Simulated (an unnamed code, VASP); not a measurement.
## Two plane-wave programs on SiO2

File INCAR:

```
PREC     = Accurate       # precision mode
ENCUT    = 520            # plane-wave cutoff, eV
EDIFF    = 1E-6           # SCF threshold, eV
ISMEAR   = 0              # smearing method
SIGMA    = 0.05           # smearing width, eV
LREAL    = F              # projectors in reciprocal space
LASPH    = T              # aspherical terms in the spheres
NELM     = 100            # most SCF steps
ALGO     = Normal         # electronic algorithm
ISIF     = 2              # what is computed and relaxed
LWAVE    = F              # write WAVECAR
LCHARG   = T              # write CHGCAR
GGA      = PE             # functional
LELF     = T              # ELF
LVHAR    = T            
NBANDS   = 34             # bands
```

Contents of KPOINTS:

```
Automatic mesh
0
Gamma
  6 6 4
```

File POSCAR:

```
SiO2
1.0
    5.1048960585      0.0000000000      0.0000000000
   -2.5524480292      4.4209696703      0.0000000000
    0.0000000000      0.0000000000      5.3612984877
Si O
3 6
Direct
    0.5000000000      0.0000000000      0.0000000000
    0.5000000000      0.5000000000      0.3333333333
    0.0000000000      0.5000000000      0.6666666667
    0.4159266453      0.2079633227      0.1666666667
    0.2079633227      0.4159266453      0.5000000000
    0.7920366773      0.2079633227      0.8333333333
    0.5840733547      0.7920366773      0.1666666667
    0.7920366773      0.5840733547      0.5000000000
    0.2079633227      0.7920366773      0.8333333333
```

Input for the unnamed code:

```yaml
crystal:
  lattice:
    - [5.1048960585, 0.0, 0.0]
    - [-2.5524480292, 4.4209696703, 0.0]
    - [0.0, 0.0, 5.3612984877]
  atoms:
    - { symbol: Si, position: [0.5, 0.0, 0.0] }
    - { symbol: Si, position: [0.5, 0.5, 0.3333333333] }
    - { symbol: Si, position: [0.0, 0.5, 0.6666666667] }
    - { symbol: O, position: [0.4159266453, 0.2079633227, 0.1666666667] }
    - { symbol: O, position: [0.2079633227, 0.4159266453, 0.5] }
    - { symbol: O, position: [0.7920366773, 0.2079633227, 0.8333333333] }
    - { symbol: O, position: [0.5840733547, 0.7920366773, 0.1666666667] }
    - { symbol: O, position: [0.7920366773, 0.5840733547, 0.5] }
    - { symbol: O, position: [0.2079633227, 0.7920366773, 0.8333333333] }
basis:
  ecutwfc: 420
kpoints:
  mp_grid: { grid: [6, 6, 4] }
hamiltonian:
  xc: pbe
scf:
  occupations: { method: gaussian, width: 0.05 }
output:
  forces: true
  stress: true
  eigenvalues: true
```

Change from the starting cell: strain +0.000 along x and y, -0.040 along z, atoms carried along.

Alike in both runs: task single point; functional PBE; k mesh 6 × 6 × 4; occupations gaussian, width 0.05 eV; no spin polarisation.

```csv
,VASP,unnamed code
version,VASP 6.6.1,unnamed code
potentials or method,"VASP PAW PBE potentials, release 64 (Si, O)","scalar-relativistic, plane waves, PAW"
plane-wave cutoff (eV),520,420
valence electrons in the cell,48,48
```

|  | VASP | unnamed code | unnamed code less VASP |
| --- | --- | --- | --- |
| gap on the k mesh at the Fermi level (eV) | 5.78 | 5.78 | +0.002 |
| least direct gap on the mesh (eV) | 6.08 | 6.08 | -0.002 |
| pressure (GPa) | 7.7 | 7.6 | -0.13 |
| traceless stress, the component that is largest in VASP (GPa) | 1.65 | 1.61 | -0.030 |
| rms of the force components (eV/Å) | 0.121 | 0.127 | +0.0062 |

Atom by atom the forces differ by 0.006 eV/Å (rms over components). The functional is the same, so the differences come from potentials, cutoffs and numerics.

Time and hardware:

|  | unnamed code | VASP |
| --- | --- | --- |
| wall time | 2.4 s | not given |
| run on | 2 threads | 1 core |
| processor | Intel Xeon at 2.6 GHz (Ice Lake) | Intel Xeon 6975P-C (Granite Rapids) |
| launch command | `dft run input.yaml --threads 2 --pin off --max-ram 5120MiB --backend cpu --events-out ev --progress --plain --runs-dir out` | `mpirun -np 1 vasp_std > vasp.out` |

Each time is that of a single run on a host shared with other jobs, which can slow it. A run may also have computed things that aren't shown. The unnamed code was a development build.
